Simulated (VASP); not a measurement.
Write the native input for VASP 6.6.1 that does the following.

- Task: single point
- Functional: LDA
- Potentials or basis: VASP PAW LDA potentials, release 64 (Ti_sv, C)
- Cutoff: 520 eV
- k mesh: 18 × 18 × 18
- Occupations: fermi-dirac, width 0.15 eV
- Spin: no spin polarisation
- Dipole correction: no
- Further INCAR settings: ALGO = Normal; EDIFF = 1e-06; NBANDS = 21

The structure of Ti2C lies in POSCAR:

```
Ti2C
1.0
    1.5138770307      0.8740373112      4.7323135356
   -1.5138770307      0.8740373112      4.7323135356
    0.0000000000     -1.7480746224      4.7323135356
Ti C
2 1
Direct
    0.2461770305      0.2461770305      0.2461770305
    0.7538229695      0.7538229695      0.7538229695
    0.5000000000      0.5000000000      0.5000000000
```

One way to write it, as run:

INCAR

```
SYSTEM = Ti2C
PREC     = Accurate       ! precision mode
ENCUT    = 520            ! plane-wave cutoff, eV
EDIFF    = 1E-6           ! SCF threshold, eV
ISMEAR   = -1             ! smearing method
SIGMA    = 0.15           ! smearing width, eV
LREAL    = .False.        ! projectors in reciprocal space
LASPH    = .True.         ! aspherical terms in the spheres
NELM     = 100            ! most SCF steps
ALGO     = Normal         ! electronic algorithm
ISIF     = 2              ! what is computed and relaxed
LWAVE    = .False.        ! write WAVECAR
LCHARG   = .False.        ! write CHGCAR
NBANDS   = 21             ! bands
```

KPOINTS

```
Automatic mesh
0
Gamma
  18 18 18
  0 0 0
```

Potentials or basis: VASP PAW LDA potentials, release 64 (Ti_sv, C).

Run with:

```console
$ cat potpaw_LDA.64/Ti_sv/POTCAR potpaw_LDA.64/C/POTCAR > POTCAR
$ mpirun -np 1 vasp_std > vasp.out
```

Results of the run:

```json
{
 "Pressure": "0.5 GPa",
 "Largest force": "0.052 eV/Å",
 "Band gap on the k mesh": "zero (bands 14 and 15 overlap by 1.05 eV)"
}
```

It took 9.2 min on 1 thread of Intel Xeon 8481C, on a shared host, peak memory 0.52 GiB.
